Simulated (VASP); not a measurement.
# In in VASP: single point with PBE

Aim: the single point of In with PBE.

All numbers are computed with VASP 6.6.1; they aren't measurements. Logs are shortened: lines on timing, memory, paths and dates and some standing lists are left out, and cuts for length are marked.

### Step 1. The cell of the first run

The cell holds a slab with vacuum, 3 atoms: a = 3.387 Å, b = 3.387 Å, c = 19.794 Å, α = 90.00°, β = 90.00°, γ = 90.12°.

### Step 2. Single point, PBE

INCAR

```
SYSTEM = In
PREC = Accurate
ENCUT = 400
EDIFF = 1E-6
ISMEAR = 0
SIGMA = 0.1
LREAL = .False.
LASPH = .True.
NELM = 120
ALGO = Normal
ISIF = 2
LWAVE = .False.
LCHARG = .False.
LDIPOL = .True.
IDIPOL = 3
DIPOL = 0.5 0.5 0.500
GGA = PE
NBANDS = 26
GGA_COMPAT = .False.
NELMDL = -8
```

KPOINTS

```
regular mesh
0
Gamma
  10 10 1
  0 0 0
```

POSCAR

```
In
1.0
    3.3866755410      0.0000000000      0.0000000000
   -0.0070414785      3.3866682208      0.0000000000
    0.0000000000      0.0000000000     19.7944589732
In
3
Direct
    0.5000000000      0.5000000000      0.3788939122
    0.0000000000      0.0000000000      0.5000000000
    0.5000000000      0.5000000000      0.6211060878
```

Potentials or basis: VASP PAW PBE potentials, release 64 (In_d).

Command:

```console
cat potpaw_PBE.64/In_d/POTCAR > POTCAR
mpirun -np 1 vasp_std > vasp.out
```

OUTCAR:

```text
SYSTEM = In
   PREC = Accurate
   ENCUT = 400
   EDIFF = 1E-6
   ISMEAR = 0
   LREAL = .False.
   LASPH = .True.
   NELM = 120
   ISIF = 2
   GGA = PE
   NELMDL = -8

 ion  position               nearest neighbor table
   1  0.500  0.500  0.379-   2 3.39   2 3.39   2 3.39   2 3.39
   2  0.000  0.000  0.500-   1 3.39   3 3.39   1 3.39   3 3.39   1 3.39   3 3.39   1 3.39   3 3.39

   3  0.500  0.500  0.621-   2 3.39   2 3.39   2 3.39   2 3.39

  LATTYP: Found a base centered orthorhombic cell.
 ALAT       =     4.7845008135
 B/A-ratio  =     1.0020813373
 C/A-ratio  =     4.1372046416

  Lattice vectors:

 A1 = (   3.3866755410,   0.0000000000,   0.0000000000)
 A2 = (  -0.0070414785,   3.3866682208,   0.0000000000)
 A3 = (   0.0000000000,   0.0000000000,  19.7944589732)

Analysis of symmetry for initial positions (statically):
=====================================================================
 Subroutine PRICEL returns:
 Original cell was already a primitive cell.

 Routine SETGRP: Setting up the symmetry group for a
 base centered orthorhombic supercell.

 Subroutine GETGRP returns: Found  8 space group operations
 (whereof  8 operations were pure point group operations)
 out of a pool of  8 trial point group operations.

The static configuration has the point symmetry D_2h.

Analysis of symmetry for dynamics (positions and initial velocities):
=====================================================================
 Subroutine PRICEL returns:
 Original cell was already a primitive cell.

 Routine SETGRP: Setting up the symmetry group for a
 base centered orthorhombic supercell.

 Subroutine GETGRP returns: Found  8 space group operations
 (whereof  8 operations were pure point group operations)
 out of a pool of  8 trial point group operations.

The dynamic configuration has the point symmetry D_2h.

 Subroutine INISYM returns: Found  8 space group operations
 (whereof  8 operations are pure point group operations),
 and found     1 'primitive' translations

----------------------------------------------------------------------------------------

                                     Primitive cell

  volume of cell :     227.0335

  direct lattice vectors                    reciprocal lattice vectors
     3.386675541  0.000000000  0.000000000     0.295274817  0.000613928  0.000000000
    -0.007041479  3.386668221  0.000000000     0.000000000  0.295275455  0.000000000
     0.000000000  0.000000000 19.794458973     0.000000000  0.000000000  0.050519188

  length of vectors
     3.386675541  3.386675541 19.794458973     0.295275455  0.295275455  0.050519188

  position of ions in fractional coordinates (direct lattice)
     0.500000000  0.500000000  0.378893912
     0.000000000  0.000000000  0.500000000
     0.500000000  0.500000000  0.621106088

  ion indices of the primitive-cell ions
   primitive index   ion index
                 1           1
                 2           2
                 3           3

----------------------------------------------------------------------------------------

 KPOINTS: regular mesh

Automatic generation of k-mesh.
 Grid dimensions read from file:
 generate k-points for:   10   10    1

 Generating k-lattice:

  Cartesian coordinates                     Fractional coordinates (reciprocal lattice)
     0.029527482  0.000061393  0.000000000     0.100000000  0.000000000  0.000000000
     0.000000000  0.029527546  0.000000000     0.000000000  0.100000000  0.000000000
     0.000000000  0.000000000  0.050519188     0.000000000  0.000000000  1.000000000

  Length of vectors
     0.029527546  0.029527546  0.050519188

  Shift w.r.t. Gamma in fractional coordinates (k-lattice)
     0.000000000  0.000000000  0.000000000

 Subroutine IBZKPT returns following result:
 ===========================================

 Found     31 irreducible k-points:

 Following reciprocal coordinates:
            Coordinates               Weight
  0.000000  0.000000  0.000000      1.000000
  0.100000 -0.000000  0.000000      4.000000
  0.200000 -0.000000  0.000000      4.000000
  0.300000 -0.000000  0.000000      4.000000
  0.400000 -0.000000  0.000000      4.000000
  0.500000  0.000000  0.000000      2.000000
[... 16 lines left out ...]
  0.300000  0.300000  0.000000      2.000000
  0.400000  0.300000  0.000000      4.000000
 [... further k-points ...]
   k-points           NKPTS =     31   k-points in BZ     NKDIM =     31   number of bands    NBANDS=     26
   number of dos      NEDOS =    301   number of ions     NIONS =      3
   total plane-waves  NPLWV =  80640
   dimension x,y,z NGX =    24 NGY =   24 NGZ =  140
   dimension x,y,z NGXF=    48 NGYF=   48 NGZF=  280
   ions per type =               3
   NGX,Y,Z   is equivalent  to a cutoff of  11.78, 11.78, 11.76 a.u.
   NGXF,Y,Z  is equivalent  to a cutoff of  23.56, 23.56, 23.52 a.u.
 SYSTEM =  In
   PREC   = accura    normal or accurate (medium, high low for compatibility)
   ISTART =      0    job   : 0-new  1-cont  2-samecut
   ICHARG =      2    charge: 1-file 2-atom 10-const
   ISPIN  =      1    spin polarized calculation?
   LNONCOLLINEAR =      F non collinear calculations
   LSORBIT =      F    spin-orbit coupling
   LASPH  =      T    aspherical Exc in radial PAW
   ENCUT  =  400.0 eV  29.40 Ry    5.42 a.u.   5.52  5.52 32.28*2*pi/ulx,y,z
   NELM   =    120;   NELMIN=  2; NELMDL= -8     # of ELM steps
   EDIFF  = 0.1E-05   stopping-criterion for ELM
   LREAL  =      F    real-space projection
   EDIFFG = 0.1E-04   stopping-criterion for IOM
   NSW    =      0    number of steps for IOM
   IBRION =     -1    ionic relax: 0-MD 1-quasi-New 2-CG
   NFREE  =      0    steps in history (QN), initial steepest desc. (CG)
   ISIF   =      2    stress and relaxation
   ISYM   =      2    0-nonsym 1-usesym 2-fastsym
   POTIM  = 0.5000    time-step for ionic-motion
   TEBEG  =    0.0;   TEEND  =   0.0 temperature during run
   PSTRESS=    0.0 pullay stress
   NELECT =      39.0000    total number of electrons
   NUPDOWN=      -1.0000    fix difference up-down
   EMIN   =  10.00;   EMAX   =-10.00  energy-range for DOS
   EFERMI =   0.00;   METHOD = LEGACY
   ISMEAR =     0;   SIGMA  =   0.10  broadening in eV -4-tet -1-fermi 0-gaus
   EFERMI_NEDOS =   21; number of points for ismear=-14 and -15
   IALGO  =     38    algorithm
   IMIX   =      4    mixing-type and parameters
     AMIX     =   0.40;   BMIX     =  1.00
     AMIX_MAG =   1.60;   BMIX_MAG =  1.00
  volume/ion in A,a.u.               =      75.68       510.70
  Fermi-wavevector in a.u.,A,eV,Ry     =   0.910052  1.719750 11.268282  0.828195
  Thomas-Fermi vector in A             =   2.034169
   LORBIT       =      0    0 simple, 1 ext, 2 COOP (PROOUT), +10 PAW based schemes
   GGA     = PE    functional components
   LHFCALC =     F    Hartree Fock is set to
   AEXX    =    0.0000 exact exchange contribution
   IVDW    =     0    specifies the selected vdW correction
   LEPSILON=     F    determine dielectric tensor
   LRPA    =     F    only Hartree local field effects (RPA)
 non-spin polarized calculation
 Gauss-broadening in eV      SIGMA  =   0.10
  energy-cutoff  :      400.00
  volume of cell :      227.03
 maximum number of plane-waves:      4169
 NGX is ok and might be reduce to    24

 number of electron      39.0000055 magnetization

 dipolmoment           0.000000      0.000000     -0.000000 electrons x Angstroem

 Free energy of the ion-electron system (eV)
  ---------------------------------------------------
  ext. energy  EPLUGINS =         0.00000000
  ---------------------------------------------------
  free energy    TOTEN  =        -7.21578956 eV

  energy without entropy =       -7.20500115  energy(sigma->0) =       -7.21039536

 E-fermi :  -0.0182     XC(G=0):  -4.4727

 val. band max:       -0.0272062933   @ k =   0.5000   0.3000   0.0000
 cond. band min:       0.0313220169   @ k =   0.3000   0.1000   0.0000
 fundamental gap:      0.0585283101
 Fermi energy:        -0.0181525574

 k-point     1 :       0.0000    0.0000    0.0000
  band No.  band energies     occupation
      1     -14.6531      2.00000
      2     -14.6123      2.00000
      3     -14.5681      2.00000
      4     -14.5065      2.00000
      5     -14.5018      2.00000
      6     -14.4573      2.00000
[... 18 lines left out ...]
     25       5.5845      0.00000
     26       5.9336      0.00000

 k-point     2 :       0.1000   -0.0000    0.0000
  band No.  band energies     occupation
      1     -14.6348      2.00000
      2     -14.5972      2.00000
      3     -14.5550      2.00000
      4     -14.4963      2.00000
      5     -14.4938      2.00000
      6     -14.4574      2.00000
[... 18 lines left out ...]
     25       4.8201      0.00000
     26       5.7255      0.00000

 k-point     3 :       0.2000   -0.0000    0.0000
  band No.  band energies     occupation
      1     -14.5987      2.00000
      2     -14.5681      2.00000
      3     -14.5108      2.00000
      4     -14.4924      2.00000
      5     -14.4726      2.00000
      6     -14.4441      2.00000
[... 18 lines left out ...]
     25       5.0459      0.00000
     26       5.2819      0.00000

 k-point     4 :       0.3000   -0.0000    0.0000
  band No.  band energies     occupation
      1     -14.5682      2.00000
      2     -14.5482      2.00000
      3     -14.4992      2.00000
      4     -14.4908      2.00000
      5     -14.4509      2.00000
      6     -14.4396      2.00000
[... 18 lines left out ...]
     25       5.1635      0.00000
     26       6.0213      0.00000
[... 496 lines left out ...]
      1     -14.5299      2.00000
      2     -14.5096      2.00000
      3     -14.5042      2.00000
      4     -14.4656      2.00000
      5     -14.4650      2.00000
      6     -14.4337      2.00000
[... 18 lines left out ...]
     25       4.8079      0.00000
     26       4.9038      0.00000

 k-point    23 :       0.3000    0.3000    0.0000
  band No.  band energies     occupation
      1     -14.5636      2.00000
      2     -14.5176      2.00000
      3     -14.5135      2.00000
      4     -14.4711      2.00000
      5     -14.4471      2.00000
      6     -14.4384      2.00000
[... 18 lines left out ...]
     25       3.8423      0.00000
     26       4.6302      0.00000

 k-point    24 :       0.4000    0.3000    0.0000
  band No.  band energies     occupation
      1     -14.5786      2.00000
      2     -14.5547      2.00000
      3     -14.5225      2.00000
      4     -14.5017      2.00000
      5     -14.4646      2.00000
      6     -14.4625      2.00000
[... 18 lines left out ...]
     25       3.6275      0.00000
     26       4.8163      0.00000

 [... further k-points ...]

------------------------ aborting loop because EDIFF is reached ----------------------------------------

 vacuum level on the upper side and lower side of the slab       (xc-potential included)        -0.135        -0.135

  FORCE on cell =-STRESS in cart. coord.  units (eV):
  Direction    XX          YY          ZZ          XY          YZ          ZX
  --------------------------------------------------------------------------------------
  -------------------------------------------------------------------------------------
  Total       -1.3092234     -1.3091724     -0.6264189      0.0122645      0.0000000      0.0000000
  in kB       -9.2392020     -9.2388421     -4.4206441      0.0865508      0.0000000      0.0000000
  external PRESSURE =      -7.6328961 kB  Pullay stress =       0.0000000 kB

 VOLUME and BASIS-vectors are now :
 -----------------------------------------------------------------------------
  energy-cutoff  :      400.00
  volume of cell :      227.03
      direct lattice vectors                 reciprocal lattice vectors
     3.386675541  0.000000000  0.000000000     0.295274817  0.000613928  0.000000000
    -0.007041479  3.386668221  0.000000000     0.000000000  0.295275455  0.000000000
     0.000000000  0.000000000 19.794458973     0.000000000  0.000000000  0.050519188

 POSITION                                       TOTAL-FORCE (eV/Angst)
 -----------------------------------------------------------------------------------
      1.68982      1.69333      7.50000        -0.000000      0.000000      0.120523
      0.00000      0.00000      9.89723         0.000000      0.000000      0.000000
      1.68982      1.69333     12.29446         0.000000      0.000000     -0.120523
 -----------------------------------------------------------------------------------
    total drift:                                0.000000     -0.000000      0.000000

  FREE ENERGIE OF THE ION-ELECTRON SYSTEM (eV)
  ---------------------------------------------------
  free  energy   TOTEN  =        -7.2157895642 eV

  energy  without entropy=       -7.2050011518  energy(sigma->0) =       -7.21039536

 vacuum level on the upper side and lower side of the slab         3.865         3.865
```

Run time: 3.3 min. Hardware: 1 thread of Intel Xeon 8481C, shared host; peak memory 0.31 GiB.

Results:

- Free energy: -7.2158 eV
- Largest force: 0.121 eV/Å
- Band gap on the k mesh: zero (an odd number of electrons rules out a gap without spin polarisation)

Forces in eV/Å, atoms in the order of the input:
```
In   0.000  0.000  0.121
In   0.000  0.000  0.000
In   0.000  0.000 -0.121
```

Levels at points of the mesh, in eV from the Fermi level:
| k point | band 15 | band 16 | band 17 | band 18 | band 19 | band 20 | band 21 | band 22 | band 23 | band 24 |
| --- | --- | --- | --- | --- | --- | --- | --- | --- | --- | --- |
| (0.00, 0.00, 0.00) | -14.20 | -8.54 | -6.90 | -4.30 | -1.02 | 2.09 | 3.69 | 3.95 | 4.68 | 4.69 |
| (0.50, 0.00, 0.00) | -14.19 | -5.04 | -4.97 | -4.05 | -2.38 | -1.07 | 0.06 | 2.02 | 3.59 | 4.90 |
| (0.50, 0.50, 0.00) | -14.11 | -1.82 | -1.77 | -1.47 | -1.33 | -1.31 | 0.33 | 0.35 | 2.32 | 2.59 |

Caveat: spin-orbit coupling is left out, which moves the levels of the heavy elements.

The gap in the log of VASP goes by the Fermi energy; the results here count the filled bands.